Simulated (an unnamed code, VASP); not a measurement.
**Two plane-wave programs on Ge**

File INCAR:

```
PREC     = Accurate       # precision mode
ENCUT    = 520            # plane-wave cutoff, eV
EDIFF    = 1E-7           # SCF threshold, eV
ISMEAR   = -1             # smearing method
SIGMA    = 0.1            # smearing width, eV
LREAL    = F              # projectors in reciprocal space
LASPH    = T              # aspherical terms in the spheres
NELM     = 80             # most SCF steps
ALGO     = Normal         # electronic algorithm
ISIF     = 2              # what is computed and relaxed
LWAVE    = F              # write WAVECAR
LCHARG   = F              # write CHGCAR
GGA      = PE             # functional
NBANDS   = 21             # bands
```

The input KPOINTS:

```
Automatic mesh
0
Gamma
  14 14 10
```

File POSCAR:

```
Ge
1.0
   -2.5895969402      2.5925163914      1.4299762707
    2.5925163914     -2.5895969402      1.4299762707
    2.6045385251      2.6045385251     -1.4246292904
Ge
2
Direct
    0.9999201564      0.0000798436      0.0000000000
    0.7500798436      0.2499201564      0.5000000000
```

Input for the unnamed code:

```yaml
crystal:
  lattice:
    - [-2.5895969402, 2.5925163914, 1.4299762707]
    - [2.5925163914, -2.5895969402, 1.4299762707]
    - [2.6045385251, 2.6045385251, -1.4246292904]
  atoms:
    - { symbol: Ge, position: [0.9999201564, 7.98436e-05, 0.0] }
    - { symbol: Ge, position: [0.7500798436, 0.2499201564, 0.5] }
hamiltonian:
  xc: pbe
  pseudopotentials:
    kind: paw
    paw:
      Ge: "pseudopotentials/Ge.paw"
basis:
  ecutwfc: 420
  fft_grid_basis: typed
kpoints:
  mp_grid: { grid: [14, 14, 10], shift: [0, 0, 0] }
magnetization:
  spin_polarized: false
scf:
  occupations: { method: fermi_dirac, width: 0.1 }
  lower_state_search: "off"
output:
  stress: true
```

Alike in both runs: task single point; functional PBE; k mesh 14 × 14 × 10; occupations fermi-dirac, width 0.1 eV; no spin polarisation.

|  | VASP | unnamed code |
| --- | --- | --- |
| version | VASP 6.6.1 | unnamed code |
| potentials or method | VASP PAW PBE potentials, release 64 (Ge_d) | plane waves (420 eV) with PAW, scalar-relativistic |
| plane-wave cutoff (eV) | 520 | 420 |
| valence electrons in the cell | 28 | 28 |

|  | VASP | unnamed code | unnamed code less VASP |
| --- | --- | --- | --- |
| pressure (GPa) | 0.0 | 0.0 | -0.02 |
| traceless stress, the component that is largest in VASP (GPa) | -0.37 | -0.37 | +0.002 |

How long it took:

|  | unnamed code | VASP |
| --- | --- | --- |
| wall time | 34 s | not given |
| run on | 1 thread | 1 core |
| processor | Intel Xeon Platinum 8259CL (Skylake/Cascade Lake) | Intel Xeon 6975P-C (Granite Rapids) |
| launch command | `dft run input.yaml --threads 1 --pin off --max-ram 3584MiB --backend cpu --events-out ev --progress --plain --runs-dir out` | `mpirun -np 1 vasp_std > vasp.out` |

Each run was timed once on a shared host, so it is rough. A run may also have computed things that aren't shown. The unnamed code was a development build.
